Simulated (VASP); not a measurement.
# ZnGe2N4 (P4/mmm) in VASP: single point with PBE

Aim: the single point of ZnGe2N4 with PBE.

Everything below comes from runs of VASP 6.6.1. Logs are shortened: lines on timing, memory, paths and dates and some standing lists are left out, and cuts for length are marked.

**1. The cell of the first run**

It takes space group P4/mmm (No. 123, tetragonal). Conventional cell: a = 5.298 Å, b = 5.298 Å, c = 2.857 Å, α = 90.00°, β = 90.00°, γ = 90.00°. Zn (site symmetry 4/mmm) has 4 N at 1.88 Å within 2.5 Å. Ge (site symmetry mmm) has 8 N at 2.36 Å and 2 Ge at 2.86 Å and 4 Zn at 3.01 Å within 3.1 Å. Within 2.5 Å of N (site symmetry m2m) lie 1 Zn at 1.88 Å and 4 Ge at 2.36 Å.

The cell was generated, and may not be a known phase.

**2. Single point, PBE**

INCAR

```
ALGO = Normal ; EDIFF = 1E-6
ENCUT = 600 ; GGA = PE
GGA_COMPAT = F ; ISIF = 2
ISMEAR = 0 ; LASPH = T
LCHARG = F ; LREAL = F
LWAVE = F ; NBANDS = 39
NELM = 120 ; PREC = Accurate
SIGMA = 0.2
```

KPOINTS

```
k-points
0
Gamma
  3 3 5
```

POSCAR

```
ZnGe2N4
1.0
    5.2982989272      0.0000000000      0.0000000000
    0.0000000000      5.2982989272      0.0000000000
    0.0000000000      0.0000000000      2.8573547375
Zn Ge N
1 2 4
Direct
    0.0000000000      0.0000000000      0.0000000000
    0.0000000000      0.5000000000      0.5000000000
    0.5000000000      0.0000000000      0.5000000000
    0.2513660437      0.2513660437      0.0000000000
    0.7486339563      0.2513660437      0.0000000000
    0.7486339563      0.7486339563      0.0000000000
    0.2513660437      0.7486339563      0.0000000000
```

Potentials or basis: VASP PAW PBE potentials, release 64 (Zn, Ge_d, N).

The run is started by

```bash
$ cat potpaw_PBE.64/Zn/POTCAR potpaw_PBE.64/Ge_d/POTCAR potpaw_PBE.64/N/POTCAR > POTCAR
$ mpirun -np 1 vasp_std > vasp.out
```

OUTCAR:

```text
EDIFF = 1E-6
   ENCUT = 600
   GGA = PE
   ISIF = 2
   ISMEAR = 0
   LASPH = T
   LREAL = F
   NELM = 120
   PREC = Accurate

 ion  position               nearest neighbor table
   1  0.000  0.000  0.000-   4 1.88   5 1.88   6 1.88   7 1.88
   2  0.000  0.500  0.500-
   3  0.500  0.000  0.500-
   4  0.251  0.251  0.000-   1 1.88
   5  0.749  0.251  0.000-   1 1.88
   6  0.749  0.749  0.000-   1 1.88
   7  0.251  0.749  0.000-   1 1.88

  LATTYP: Found a simple tetragonal cell.
 ALAT       =     5.2982989272
 C/A-ratio  =     0.5392966265

  Lattice vectors:

 A1 = (   5.2982989272,   0.0000000000,   0.0000000000)
 A2 = (   0.0000000000,   5.2982989272,   0.0000000000)
 A3 = (   0.0000000000,   0.0000000000,   2.8573547375)

Analysis of symmetry for initial positions (statically):
=====================================================================
 Subroutine PRICEL returns:
 Original cell was already a primitive cell.

 Routine SETGRP: Setting up the symmetry group for a
 simple tetragonal supercell.

 Subroutine GETGRP returns: Found 16 space group operations
 (whereof 16 operations were pure point group operations)
 out of a pool of 16 trial point group operations.

The static configuration has the point symmetry D_4h.

Analysis of symmetry for dynamics (positions and initial velocities):
=====================================================================
 Subroutine PRICEL returns:
 Original cell was already a primitive cell.

 Routine SETGRP: Setting up the symmetry group for a
 simple tetragonal supercell.

 Subroutine GETGRP returns: Found 16 space group operations
 (whereof 16 operations were pure point group operations)
 out of a pool of 16 trial point group operations.

The dynamic configuration has the point symmetry D_4h.

 Subroutine INISYM returns: Found 16 space group operations
 (whereof 16 operations are pure point group operations),
 and found     1 'primitive' translations

----------------------------------------------------------------------------------------

                                     Primitive cell

  volume of cell :      80.2116

  direct lattice vectors                    reciprocal lattice vectors
     5.298298927  0.000000000  0.000000000     0.188739823  0.000000000  0.000000000
     0.000000000  5.298298927  0.000000000     0.000000000  0.188739823  0.000000000
     0.000000000  0.000000000  2.857354738     0.000000000  0.000000000  0.349974047

  length of vectors
     5.298298927  5.298298927  2.857354738     0.188739823  0.188739823  0.349974047

  position of ions in fractional coordinates (direct lattice)
     0.000000000  0.000000000  0.000000000
     0.000000000  0.500000000  0.500000000
     0.500000000  0.000000000  0.500000000
     0.251366044  0.251366044  0.000000000
     0.748633956  0.251366044  0.000000000
     0.748633956  0.748633956  0.000000000
     0.251366044  0.748633956  0.000000000

  ion indices of the primitive-cell ions
   primitive index   ion index
                 1           1
                 2           2
                 3           3
                 4           4
                 5           5
                 6           6
                 7           7

----------------------------------------------------------------------------------------

 KPOINTS: k-points

Automatic generation of k-mesh.
 Grid dimensions read from file:
 generate k-points for:    3    3    5

 Generating k-lattice:

  Cartesian coordinates                     Fractional coordinates (reciprocal lattice)
     0.062913274  0.000000000  0.000000000     0.333333333  0.000000000  0.000000000
     0.000000000  0.062913274  0.000000000     0.000000000  0.333333333  0.000000000
     0.000000000  0.000000000  0.069994809     0.000000000  0.000000000  0.200000000

  Length of vectors
     0.062913274  0.062913274  0.069994809

  Shift w.r.t. Gamma in fractional coordinates (k-lattice)
     0.000000000  0.000000000  0.000000000

 Subroutine IBZKPT returns following result:
 ===========================================

 Found      9 irreducible k-points:

 Following reciprocal coordinates:
            Coordinates               Weight
  0.000000  0.000000  0.000000      1.000000
  0.333333  0.000000  0.000000      4.000000
  0.333333  0.333333  0.000000      4.000000
  0.000000  0.000000  0.200000      2.000000
  0.333333  0.000000  0.200000      8.000000
  0.333333  0.333333  0.200000      8.000000
  0.000000  0.000000  0.400000      2.000000
  0.333333  0.000000  0.400000      8.000000
  0.333333  0.333333  0.400000      8.000000
   k-points           NKPTS =      9   k-points in BZ     NKDIM =      9   number of bands    NBANDS=     39
   number of dos      NEDOS =    301   number of ions     NIONS =      7
   total plane-waves  NPLWV =  42336
   dimension x,y,z NGX =    42 NGY =   42 NGZ =   24
   dimension x,y,z NGXF=    84 NGYF=   84 NGZF=   48
   ions per type =               1   2   4
   NGX,Y,Z   is equivalent  to a cutoff of  13.18, 13.18, 13.96 a.u.
   NGXF,Y,Z  is equivalent  to a cutoff of  26.36, 26.36, 27.93 a.u.
 SYSTEM =  unknown system
   PREC   = accura    normal or accurate (medium, high low for compatibility)
   ISTART =      0    job   : 0-new  1-cont  2-samecut
   ICHARG =      2    charge: 1-file 2-atom 10-const
   ISPIN  =      1    spin polarized calculation?
   LNONCOLLINEAR =      F non collinear calculations
   LSORBIT =      F    spin-orbit coupling
   LASPH  =      T    aspherical Exc in radial PAW
   ENCUT  =  600.0 eV  44.10 Ry    6.64 a.u.  10.58 10.58  5.71*2*pi/ulx,y,z
   NELM   =    120;   NELMIN=  2; NELMDL= -5     # of ELM steps
   EDIFF  = 0.1E-05   stopping-criterion for ELM
   LREAL  =      F    real-space projection
   EDIFFG = 0.1E-04   stopping-criterion for IOM
   NSW    =      0    number of steps for IOM
   IBRION =     -1    ionic relax: 0-MD 1-quasi-New 2-CG
   NFREE  =      0    steps in history (QN), initial steepest desc. (CG)
   ISIF   =      2    stress and relaxation
   ISYM   =      2    0-nonsym 1-usesym 2-fastsym
   POTIM  = 0.5000    time-step for ionic-motion
   TEBEG  =    0.0;   TEEND  =   0.0 temperature during run
   PSTRESS=    0.0 pullay stress
   NELECT =      60.0000    total number of electrons
   NUPDOWN=      -1.0000    fix difference up-down
   EMIN   =  10.00;   EMAX   =-10.00  energy-range for DOS
   EFERMI =   0.00;   METHOD = LEGACY
   ISMEAR =     0;   SIGMA  =   0.20  broadening in eV -4-tet -1-fermi 0-gaus
   EFERMI_NEDOS =   21; number of points for ismear=-14 and -15
   IALGO  =     38    algorithm
   IMIX   =      4    mixing-type and parameters
     AMIX     =   0.40;   BMIX     =  1.00
     AMIX_MAG =   1.60;   BMIX_MAG =  1.00
  volume/ion in A,a.u.               =      11.46        77.33
  Fermi-wavevector in a.u.,A,eV,Ry     =   1.486094  2.808310 30.048124  2.208475
  Thomas-Fermi vector in A             =   2.599423
   LORBIT       =      0    0 simple, 1 ext, 2 COOP (PROOUT), +10 PAW based schemes
   GGA     = PE    functional components
   LHFCALC =     F    Hartree Fock is set to
   AEXX    =    0.0000 exact exchange contribution
   IVDW    =     0    specifies the selected vdW correction
   LEPSILON=     F    determine dielectric tensor
   LRPA    =     F    only Hartree local field effects (RPA)
 non-spin polarized calculation
 Gauss-broadening in eV      SIGMA  =   0.20
  energy-cutoff  :      600.00
  volume of cell :       80.21
 maximum number of plane-waves:      2687
 NGX is ok and might be reduce to    42

 number of electron      59.9999974 magnetization

 Free energy of the ion-electron system (eV)
  ---------------------------------------------------
  ext. energy  EPLUGINS =         0.00000000
  ---------------------------------------------------
  free energy    TOTEN  =       -32.88634051 eV

  energy without entropy =      -32.80175206  energy(sigma->0) =      -32.84404628

 E-fermi :   5.0797     XC(G=0): -11.6010

 val. band max:        4.9931423399   @ k =   0.3333   0.3333   0.0000
 cond. band min:       5.1024370399   @ k =   0.0000   0.0000   0.0000
 fundamental gap:      0.1092947000
 Fermi energy:         5.0796786369

 k-point     1 :       0.0000    0.0000    0.0000
  band No.  band energies     occupation
      1     -19.8908      2.00000
      2     -19.8868      2.00000
      3     -19.8096      2.00000
      4     -19.7946      2.00000
      5     -19.7946      2.00000
      6     -19.7911      2.00000
[... 31 lines left out ...]
     38      13.4802      0.00000
     39      13.4802      0.00000

 k-point     2 :       0.3333    0.0000    0.0000
  band No.  band energies     occupation
      1     -19.8898      2.00000
      2     -19.8878      2.00000
      3     -19.8022      2.00000
      4     -19.7944      2.00000
      5     -19.7944      2.00000
      6     -19.7888      2.00000
[... 31 lines left out ...]
     38      12.9913      0.00000
     39      13.0142      0.00000

 k-point     3 :       0.3333    0.3333    0.0000
  band No.  band energies     occupation
      1     -19.8893      2.00000
      2     -19.8883      2.00000
      3     -19.7985      2.00000
      4     -19.7964      2.00000
      5     -19.7923      2.00000
      6     -19.7909      2.00000
[... 31 lines left out ...]
     38      13.5043      0.00000
     39      13.5349      0.00000

 k-point     4 :       0.0000    0.0000    0.2000
  band No.  band energies     occupation
      1     -19.8463      2.00000
      2     -19.8410      2.00000
      3     -19.8181      2.00000
      4     -19.8181      2.00000
      5     -19.8033      2.00000
      6     -19.7863      2.00000
[... 31 lines left out ...]
     38      11.6604      0.00000
     39      11.9178      0.00000
[... 124 lines left out ...]
     38      12.8179      0.00000
     39      13.3110      0.00000

 k-point     8 :       0.3333    0.0000    0.4000
  band No.  band energies     occupation
      1     -19.8554      2.00000
      2     -19.8546      2.00000
      3     -19.8205      2.00000
      4     -19.8204      2.00000
      5     -19.7930      2.00000
      6     -19.7895      2.00000
[... 31 lines left out ...]
     38      11.1716      0.00000
     39      12.2917      0.00000

 k-point     9 :       0.3333    0.3333    0.4000
  band No.  band energies     occupation
      1     -19.8624      2.00000
      2     -19.8477      2.00000
      3     -19.8268      2.00000
      4     -19.8148      2.00000
      5     -19.7930      2.00000
      6     -19.7909      2.00000
[... 31 lines left out ...]
     38      11.4653      0.00000
     39      12.2815      0.00000

------------------------ aborting loop because EDIFF is reached ----------------------------------------

  FORCE on cell =-STRESS in cart. coord.  units (eV):
  Direction    XX          YY          ZZ          XY          YZ          ZX
  --------------------------------------------------------------------------------------
  -------------------------------------------------------------------------------------
  Total        0.3156623      0.3156623     -0.1036809      0.0000000     -0.0000000     -0.0000000
  in kB        6.3051622      6.3051622     -2.0709626      0.0000000     -0.0000000     -0.0000000
  external PRESSURE =       3.5131206 kB  Pullay stress =       0.0000000 kB

 VOLUME and BASIS-vectors are now :
 -----------------------------------------------------------------------------
  energy-cutoff  :      600.00
  volume of cell :       80.21
      direct lattice vectors                 reciprocal lattice vectors
     5.298298927  0.000000000  0.000000000     0.188739823  0.000000000  0.000000000
     0.000000000  5.298298927  0.000000000     0.000000000  0.188739823  0.000000000
     0.000000000  0.000000000  2.857354738     0.000000000  0.000000000  0.349974047

 POSITION                                       TOTAL-FORCE (eV/Angst)
 -----------------------------------------------------------------------------------
      0.00000      0.00000      0.00000         0.000000      0.000000     -0.000000
      0.00000      2.64915      1.42868         0.000000      0.000000     -0.000000
      2.64915      0.00000      1.42868         0.000000      0.000000     -0.000000
      1.33181      1.33181      0.00000         0.093410      0.093410     -0.000000
      3.96649      1.33181      0.00000        -0.093410      0.093410      0.000000
      3.96649      3.96649      0.00000        -0.093410     -0.093410      0.000000
      1.33181      3.96649      0.00000         0.093410     -0.093410     -0.000000
 -----------------------------------------------------------------------------------
    total drift:                                0.000000     -0.000000      0.000000

  FREE ENERGIE OF THE ION-ELECTRON SYSTEM (eV)
  ---------------------------------------------------
  free  energy   TOTEN  =       -32.8863405056 eV

  energy  without entropy=      -32.8017520581  energy(sigma->0) =      -32.84404628
```

It took 45 s on 1 thread of Intel Xeon (Emerald Rapids), shared host; peak memory 0.2 GiB.

What came out:

```
Free energy            : -32.8863 eV
Pressure               : 0.4 GPa
Largest force          : 0.132 eV/Å
Band gap on the k mesh : zero (bands 30 and 31 overlap by 0.72 eV)
```

Forces on the atoms (eV/Å):
```
Zn   0.000  0.000  0.000
Ge   0.000  0.000  0.000
Ge   0.000  0.000  0.000
N    0.093  0.093  0.000
N   -0.093  0.093  0.000
N   -0.093 -0.093  0.000
N    0.093 -0.093  0.000
```

Stress tensor (GPa, compression positive):
```
 0.63  0.00  0.00
 0.00  0.63  0.00
 0.00  0.00 -0.21
```

Caveat: the k points lie up to 0.44 Å⁻¹ apart, too coarse for converged energies and pressures of a metal.

The gap in the log of VASP goes by the Fermi energy; the results here count the filled bands.